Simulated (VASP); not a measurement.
# WSeS (g.a) in VASP: single point with PBEsol+D3(BJ)

Aim: the single point of WSeS (g.a) with PBEsol+D3(BJ).

Program: VASP 6.6.1. These are calculated values, not measurements. Logs are shortened: lines on timing, memory, paths and dates and some standing lists are left out, and cuts for length are marked.

## 1. The cell of the first run

The cell holds a slab with vacuum, 3 atoms: a = 3.223 Å, b = 3.223 Å, c = 26.000 Å, α = 90.00°, β = 90.00°, γ = 120.00°.

## 2. Single point, PBEsol+D3(BJ)

Input file INCAR:

```
SYSTEM = WSeS
  ALGO = Normal
  DIPOL = 0.5 0.5 0.363
  EDIFF = 1E-6
  ENCUT = 400
  GGA = PS
  GGA_COMPAT = .FALSE.
  IDIPOL = 3
  ISIF = 2
  ISMEAR = 0
  IVDW = 12
  LASPH = .TRUE.
  LCHARG = .TRUE.
  LDIPOL = .TRUE.
  LELF = .TRUE.
  LREAL = .FALSE.
  LVACPOTAV = .TRUE.
  LVHAR = .TRUE.
  LWAVE = .FALSE.
  NBANDS = 20
  NELM = 120
  NELMDL = -8
  PREC = Accurate
  SIGMA = 0.04
```

Input file KPOINTS:

```
k-points
0
G
  12 12 1
  0 0 0
```

Input file POSCAR:

```
WSeS
1.0
    3.2230661436      0.0000000000      0.0000000000
   -1.6115330718      2.7912571584      0.0000000000
    0.0000000000      0.0000000000     26.0000000000
S W Se
1 1 1
Direct
    0.6666666667      0.3333333333      0.3018223606
    0.3333333333      0.6666666667      0.3604677079
    0.6666666667      0.3333333333      0.4254588263
```

Potentials or basis: VASP PAW PBE potentials, release 64 (S, W_sv, Se).

The run is started by

```
$ cat potpaw_PBE.64/S/POTCAR potpaw_PBE.64/W_sv/POTCAR potpaw_PBE.64/Se/POTCAR > POTCAR
$ mpirun -np 1 vasp_std > vasp.out
```

OUTCAR:

```text
SYSTEM = WSeS
   EDIFF = 1E-6
   ENCUT = 400
   GGA = PS
   ISIF = 2
   ISMEAR = 0
   IVDW = 12
   LASPH = .TRUE.
   LREAL = .FALSE.
   NELM = 120
   NELMDL = -8
   PREC = Accurate
 IVDW          = 12

 ion  position               nearest neighbor table
   1  0.667  0.333  0.302-   2 2.41   2 2.41   2 2.41
   2  0.333  0.667  0.360-   1 2.41   1 2.41   1 2.41   3 2.51   3 2.51   3 2.51
   3  0.667  0.333  0.425-   2 2.51   2 2.51   2 2.51

  LATTYP: Found a hexagonal cell.
 ALAT       =     3.2230661436
 C/A-ratio  =     8.0668527550

  Lattice vectors:

 A1 = (   3.2230661436,   0.0000000000,   0.0000000000)
 A2 = (  -1.6115330718,   2.7912571584,   0.0000000000)
 A3 = (   0.0000000000,   0.0000000000,  26.0000000000)

Analysis of symmetry for initial positions (statically):
=====================================================================
 Subroutine PRICEL returns:
 Original cell was already a primitive cell.

 Routine SETGRP: Setting up the symmetry group for a
 hexagonal supercell.

 Subroutine GETGRP returns: Found  6 space group operations
 (whereof  6 operations were pure point group operations)
 out of a pool of 24 trial point group operations.

The static configuration has the point symmetry C_3v.

Analysis of symmetry for dynamics (positions and initial velocities):
=====================================================================
 Subroutine PRICEL returns:
 Original cell was already a primitive cell.

 Routine SETGRP: Setting up the symmetry group for a
 hexagonal supercell.

 Subroutine GETGRP returns: Found  6 space group operations
 (whereof  6 operations were pure point group operations)
 out of a pool of 24 trial point group operations.

The dynamic configuration has the point symmetry C_3v.

 Subroutine INISYM returns: Found  6 space group operations
 (whereof  6 operations are pure point group operations),
 and found     1 'primitive' translations

----------------------------------------------------------------------------------------

                                     Primitive cell

  volume of cell :     233.9066

  direct lattice vectors                    reciprocal lattice vectors
     3.223066144  0.000000000  0.000000000     0.310263567  0.179130754  0.000000000
    -1.611533072  2.791257158  0.000000000     0.000000000  0.358261508  0.000000000
     0.000000000  0.000000000 26.000000000     0.000000000  0.000000000  0.038461538

  length of vectors
     3.223066144  3.223066144 26.000000000     0.358261508  0.358261508  0.038461538

  position of ions in fractional coordinates (direct lattice)
     0.666666667  0.333333333  0.301822361
     0.333333333  0.666666667  0.360467708
     0.666666667  0.333333333  0.425458826

  ion indices of the primitive-cell ions
   primitive index   ion index
                 1           1
                 2           2
                 3           3

----------------------------------------------------------------------------------------

 KPOINTS: k-points

Automatic generation of k-mesh.
 Grid dimensions read from file:
 generate k-points for:   12   12    1

 Generating k-lattice:

  Cartesian coordinates                     Fractional coordinates (reciprocal lattice)
     0.025855297  0.014927563  0.000000000     0.083333333  0.000000000  0.000000000
     0.000000000  0.029855126  0.000000000     0.000000000  0.083333333  0.000000000
     0.000000000  0.000000000  0.038461538     0.000000000  0.000000000  1.000000000

  Length of vectors
     0.029855126  0.029855126  0.038461538

  Shift w.r.t. Gamma in fractional coordinates (k-lattice)
     0.000000000  0.000000000  0.000000000

 Subroutine IBZKPT returns following result:
 ===========================================

 Found     19 irreducible k-points:

 Following reciprocal coordinates:
            Coordinates               Weight
  0.000000  0.000000  0.000000      1.000000
  0.083333 -0.000000  0.000000      6.000000
  0.166667 -0.000000  0.000000      6.000000
  0.250000  0.000000  0.000000      6.000000
  0.333333 -0.000000  0.000000      6.000000
  0.416667 -0.000000  0.000000      6.000000
[... 11 lines left out ...]
  0.333333  0.250000  0.000000     12.000000
  0.333333  0.333333  0.000000      2.000000
   k-points           NKPTS =     19   k-points in BZ     NKDIM =     19   number of bands    NBANDS=     20
   number of dos      NEDOS =    301   number of ions     NIONS =      3
   total plane-waves  NPLWV = 103680
   dimension x,y,z NGX =    24 NGY =   24 NGZ =  180
   dimension x,y,z NGXF=    48 NGYF=   48 NGZF=  360
   ions per type =               1   1   1
   NGX,Y,Z   is equivalent  to a cutoff of  12.38, 12.38, 11.51 a.u.
   NGXF,Y,Z  is equivalent  to a cutoff of  24.76, 24.76, 23.02 a.u.
 SYSTEM =  WSeS
   PREC   = accura    normal or accurate (medium, high low for compatibility)
   ISTART =      0    job   : 0-new  1-cont  2-samecut
   ICHARG =      2    charge: 1-file 2-atom 10-const
   ISPIN  =      1    spin polarized calculation?
   LNONCOLLINEAR =      F non collinear calculations
   LSORBIT =      F    spin-orbit coupling
   LASPH  =      T    aspherical Exc in radial PAW
   ENCUT  =  400.0 eV  29.40 Ry    5.42 a.u.   5.26  5.26 42.40*2*pi/ulx,y,z
   NELM   =    120;   NELMIN=  2; NELMDL= -8     # of ELM steps
   EDIFF  = 0.1E-05   stopping-criterion for ELM
   LREAL  =      F    real-space projection
   EDIFFG = 0.1E-04   stopping-criterion for IOM
   NSW    =      0    number of steps for IOM
   IBRION =     -1    ionic relax: 0-MD 1-quasi-New 2-CG
   NFREE  =      0    steps in history (QN), initial steepest desc. (CG)
   ISIF   =      2    stress and relaxation
   ISYM   =      2    0-nonsym 1-usesym 2-fastsym
   POTIM  = 0.5000    time-step for ionic-motion
   TEBEG  =    0.0;   TEEND  =   0.0 temperature during run
   PSTRESS=    0.0 pullay stress
   NELECT =      26.0000    total number of electrons
   NUPDOWN=      -1.0000    fix difference up-down
   EMIN   =  10.00;   EMAX   =-10.00  energy-range for DOS
   EFERMI =   0.00;   METHOD = LEGACY
   ISMEAR =     0;   SIGMA  =   0.04  broadening in eV -4-tet -1-fermi 0-gaus
   EFERMI_NEDOS =   21; number of points for ismear=-14 and -15
   IALGO  =     38    algorithm
   IMIX   =      4    mixing-type and parameters
     AMIX     =   0.40;   BMIX     =  1.00
     AMIX_MAG =   1.60;   BMIX_MAG =  1.00
  volume/ion in A,a.u.               =      77.97       526.16
  Fermi-wavevector in a.u.,A,eV,Ry     =   0.787140  1.487478  8.430019  0.619589
  Thomas-Fermi vector in A             =   1.891820
   LORBIT       =      0    0 simple, 1 ext, 2 COOP (PROOUT), +10 PAW based schemes
   GGA     = PS    functional components
   LHFCALC =     F    Hartree Fock is set to
   AEXX    =    0.0000 exact exchange contribution
   IVDW    =    12    specifies the selected vdW correction
   LEPSILON=     F    determine dielectric tensor
   LRPA    =     F    only Hartree local field effects (RPA)
 non-spin polarized calculation
 Gauss-broadening in eV      SIGMA  =   0.04
  energy-cutoff  :      400.00
  volume of cell :      233.91
 maximum number of plane-waves:      4276
 NGX is ok and might be reduce to    24
   NGX = 11   NGY = 11   NGZ = 85

 dipolmoment           0.000000      0.000000      0.000015 electrons x Angstroem

 number of electron      26.0000006 magnetization

 dipolmoment           0.000000      0.000000     -0.033118 electrons x Angstroem

 Free energy of the ion-electron system (eV)
  ---------------------------------------------------
  ext. energy  EPLUGINS =         0.00000000
  ---------------------------------------------------
  free energy    TOTEN  =       -24.20932580 eV

  energy without entropy =      -24.20932580  energy(sigma->0) =      -24.20932580

 E-fermi :  -2.3180     XC(G=0):  -3.0495

 val. band max:       -2.6294638724   @ k =   0.3333   0.3333   0.0000
 cond. band min:      -0.8841344194   @ k =   0.3333   0.3333   0.0000
 fundamental gap:      1.7453294530
 Fermi energy:        -2.3180170485

 k-point     1 :       0.0000    0.0000    0.0000
  band No.  band energies     occupation
      1     -76.5306      2.00000
      2     -40.7948      2.00000
      3     -40.6393      2.00000
      4     -40.6393      2.00000
      5     -17.5234      2.00000
      6     -15.9191      2.00000
[... 12 lines left out ...]
     19       2.6082      0.00000
     20       2.8549      0.00000

 k-point     2 :       0.0833   -0.0000    0.0000
  band No.  band energies     occupation
      1     -76.5297      2.00000
      2     -40.7910      2.00000
      3     -40.6595      2.00000
      4     -40.6440      2.00000
      5     -17.4110      2.00000
      6     -15.8700      2.00000
[... 12 lines left out ...]
     19       2.8919      0.00000
     20       2.9911      0.00000

 k-point     3 :       0.1667   -0.0000    0.0000
  band No.  band energies     occupation
      1     -76.5271      2.00000
      2     -40.7808      2.00000
      3     -40.7144      2.00000
      4     -40.6568      2.00000
      5     -17.0893      2.00000
      6     -15.7306      2.00000
[... 12 lines left out ...]
     19       3.3716      0.00000
     20       3.3923      0.00000

 k-point     4 :       0.2500    0.0000    0.0000
  band No.  band energies     occupation
      1     -76.5235      2.00000
      2     -40.7885      2.00000
      3     -40.7667      2.00000
      4     -40.6743      2.00000
      5     -16.6066      2.00000
      6     -15.5251      2.00000
[... 314 lines left out ...]
 k-point    18 :       0.3333    0.2500    0.0000
  band No.  band energies     occupation
      1     -76.5152      2.00000
      2     -40.8832      2.00000
      3     -40.7943      2.00000
      4     -40.7334      2.00000
      5     -15.1630      2.00000
      6     -14.9047      2.00000
[... 12 lines left out ...]
     19       4.8892      0.00000
     20       6.2551      0.00000

 k-point    19 :       0.3333    0.3333    0.0000
  band No.  band energies     occupation
      1     -76.5147      2.00000
      2     -40.8604      2.00000
      3     -40.8294      2.00000
      4     -40.7315      2.00000
      5     -15.0702      2.00000
      6     -14.8557      2.00000
[... 12 lines left out ...]
     19       4.2249      0.00000
     20       6.5509      0.00000

------------------------ aborting loop because EDIFF is reached ----------------------------------------

 Edisp (eV)   -0.79796

 E8    (eV) :    -0.5479

  FORCE on cell =-STRESS in cart. coord.  units (eV):
  Direction    XX          YY          ZZ          XY          YZ          ZX
  --------------------------------------------------------------------------------------
  -------------------------------------------------------------------------------------
  Total      -1.04883    -1.04883     0.33975     0.00000    -0.00000    -0.00000
  in kB      -7.18410    -7.18410     2.32718     0.00000    -0.00000    -0.00000
  external pressure =       -4.01 kB  Pullay stress =        0.00 kB

 VOLUME and BASIS-vectors are now :
 -----------------------------------------------------------------------------
  energy-cutoff  :      400.00
  volume of cell :      233.91
      direct lattice vectors                 reciprocal lattice vectors
     3.223066144  0.000000000  0.000000000     0.310263567  0.179130754  0.000000000
    -1.611533072  2.791257158  0.000000000     0.000000000  0.358261508  0.000000000
     0.000000000  0.000000000 26.000000000     0.000000000  0.000000000  0.038461538

 POSITION                                       TOTAL-FORCE (eV/Angst)
 -----------------------------------------------------------------------------------
      1.61153      0.93042      7.84738         0.000000     -0.000000     -0.035840
     -0.00000      1.86084      9.37216        -0.000000      0.000000     -0.149873
      1.61153      0.93042     11.06193         0.000000     -0.000000      0.185713
 -----------------------------------------------------------------------------------
    total drift:                                0.000000      0.000000      0.000192

  FREE ENERGIE OF THE ION-ELECTRON SYSTEM (eV)
  ---------------------------------------------------
  free  energy   TOTEN  =       -25.0072879259 eV

  energy  without entropy=      -25.0072879259  energy(sigma->0) =      -25.00728793

 vacuum level on the upper side and lower side of the slab         2.515         3.181
```

Wall time 2.2 min (1 thread of Intel Xeon Platinum 8375C at 2.90GHz (Ice Lake), shared host); peak memory 0.34 GiB.

Results:

```
Free energy                : -25.0073 eV
Largest force              : 0.186 eV/Å
Band gap on the k mesh     : 1.75 eV, direct
Dispersion energy per atom : -0.266 eV
```

Forces on the atoms (eV/Å):
```
S    0.000  0.000 -0.036
W    0.000  0.000 -0.150
Se   0.000  0.000  0.186
```

Levels at points of the mesh, in eV from the valence-band top:
```csv
k point,band 9,band 10,band 11,band 12,band 13,band 14,band 15,band 16,band 17,band 18
"(0.00, 0.00, 0.00)",-2.74,-2.21,-1.30,-1.30,-0.06,3.00,3.00,3.32,3.32,4.58
"(0.50, 0.00, 0.00)",-4.31,-3.26,-2.10,-1.00,-0.92,2.72,3.07,3.92,4.74,4.88
```

Caveat: the PAW data sets were made with another functional, which shifts forces and pressure a little; spin-orbit coupling is left out, which moves the levels of the heavy elements.
